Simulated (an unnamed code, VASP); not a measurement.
# SiC: VASP beside the unnamed code

Contents of INCAR:

```
SYSTEM = SiC
PREC = Accurate
ENCUT = 520
EDIFF = 1E-7
ISMEAR = -1
SIGMA = 0.02
LREAL = .FALSE.
LASPH = .TRUE.
NELM = 100
ALGO = Normal
ISIF = 2
LWAVE = .FALSE.
LCHARG = .FALSE.
LDIPOL = .TRUE.
IDIPOL = 3
DIPOL = 0.5 0.5 0.500
GGA = CA
NBANDS = 21
```

KPOINTS

```
Automatic mesh
0
G
  8 6 1
  0 0 0
```

Contents of POSCAR:

```
SiC
1.0
    3.0609725613      0.0000000000      0.0000000000
    0.0000000000      4.3288689102      0.0000000000
    0.0000000000      0.0000000000     19.0610000000
Si C
3 3
Direct
    0.2500000000      0.0903230807      0.4300294461
    0.7500000000      0.6406847590      0.4999999930
    0.2500000000      0.0903230844      0.5699705667
    0.7500000000      0.8918217551      0.4193148911
    0.2500000000      0.3950255987      0.5000000044
    0.7500000000      0.8918217222      0.5806850986
```

Input for the unnamed code:

```yaml
crystal:
  lattice:
    - [3.0609725613, 0.0, 0.0]
    - [0.0, 4.3288689102, 0.0]
    - [0.0, 0.0, 19.061]
  atoms:
    - { symbol: Si, position: [0.25, 0.0903230807, 0.4300294461] }
    - { symbol: C, position: [0.75, 0.8918217551, 0.4193148911] }
    - { symbol: Si, position: [0.75, 0.640684759, 0.499999993] }
    - { symbol: C, position: [0.25, 0.3950255987, 0.5000000044] }
    - { symbol: Si, position: [0.25, 0.0903230844, 0.5699705667] }
    - { symbol: C, position: [0.75, 0.8918217222, 0.5806850986] }
  periodic: [true, true, false]
kpoints:
  mp_grid: { grid: [8, 6, 1] }
scf:
  occupations: { method: fermi_dirac, width: 0.02 }
hamiltonian:
  xc: lda
  pseudopotentials: { kind: paw }
output:
  forces: true
  stress: true
  eigenvalues: true
```

Alike in both runs: task single point; functional LDA; k mesh 8 × 6 × 1; occupations fermi-dirac, width 0.02 eV; no spin polarisation.

```csv
,VASP,unnamed code
version,VASP 6.6.1,unnamed code
potentials or method,"VASP PAW LDA potentials, release 64 (Si, C)","PAW with the unnamed code's default frozen-core files, scalar-relativistic"
plane-wave cutoff (eV),520,420
valence electrons in the cell,24,24
```

VASP gave:

- rms of the force components (eV/Å): 0.008

**Question.** What did the unnamed code give for the same quantities?

**Answer.** rms of the force components (eV/Å): 0.001.

LDA's correlation is that of Perdew and Zunger in VASP and of Perdew and Wang (1992) in the unnamed code. The unnamed code's warnings: slab cell height set.

How long it took:

|  | VASP | unnamed code |
| --- | --- | --- |
| wall time | not given | 7 s |
| run on | 1 core | 2 threads |
| processor | AMD EPYC 9R45 (Zen 5) | Arm Neoverse V2 |
| launch command | `mpirun -np 1 vasp_std > vasp.out` | `dft run input.yaml --threads 2 --pin off --max-ram 4096MiB --backend cpu --events-out ev --progress --plain --runs-dir out` |

Each run was timed once on a shared host, so it is rough. A time includes anything else that the run computed. The unnamed code was a development build.
